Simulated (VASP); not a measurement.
A run of VASP 6.6.1:

Contents of INCAR:

```
PREC     = Accurate       # precision mode
ENCUT    = 700            # plane-wave cutoff, eV
EDIFF    = 1E-6           # SCF threshold, eV
ISMEAR   = 0              # smearing method
SIGMA    = 0.15           # smearing width, eV
LREAL    = F              # projectors in reciprocal space
LASPH    = T              # aspherical terms in the spheres
NELM     = 120            # most SCF steps
ALGO     = Normal         # electronic algorithm
ISIF     = 2              # what is computed and relaxed
LWAVE    = F              # write WAVECAR
LCHARG   = T              # write CHGCAR
GGA      = CA             # functional
LELF     = T              # ELF
LVHAR    = T            
NBANDS   = 56             # bands
GGA_COMPAT= F
```

KPOINTS

```
Automatic mesh
0
Gamma
  9 9 8
```

The input POSCAR:

```
Ta2N
1.0
    5.1609728685      0.0000000000      0.0000000000
   -2.5804864342      4.4695336123      0.0000000000
    0.0000000000      0.0000000000      5.0128529472
Ta N
6 3
Direct
    0.6549760690      0.6549760690      0.7526041962
    0.0000000000      0.3450239310      0.7526041962
    0.3450239310      0.0000000000      0.7526041962
    0.3450239310      0.3450239310      0.2473958038
    0.0000000000      0.6549760690      0.2473958038
    0.6549760690      0.0000000000      0.2473958038
    0.6666666667      0.3333333333      0.5000000000
    0.3333333333      0.6666666667      0.5000000000
    0.0000000000      0.0000000000      0.0000000000
```

Potentials or basis: VASP PAW LDA potentials, release 64 (Ta_sv_GW, N).

Command:

```sh
$ cat potpaw_LDA.64/Ta_sv_GW/POTCAR potpaw_LDA.64/N/POTCAR > POTCAR
$ mpirun -np 1 vasp_std > vasp.out
```

Hardware: 1 thread of Intel(R) Xeon(R) Platinum 8375C CPU @ 2.90GHz (Ice Lake) (shared host).

Problem. How long does it take, and how much memory?

Solution. Run time: 20 min on 1 thread of Intel(R) Xeon(R) Platinum 8375C CPU @ 2.90GHz (Ice Lake), on a shared host, peak memory 0.67 GiB. Counts: scf iterations 20, k points 81.
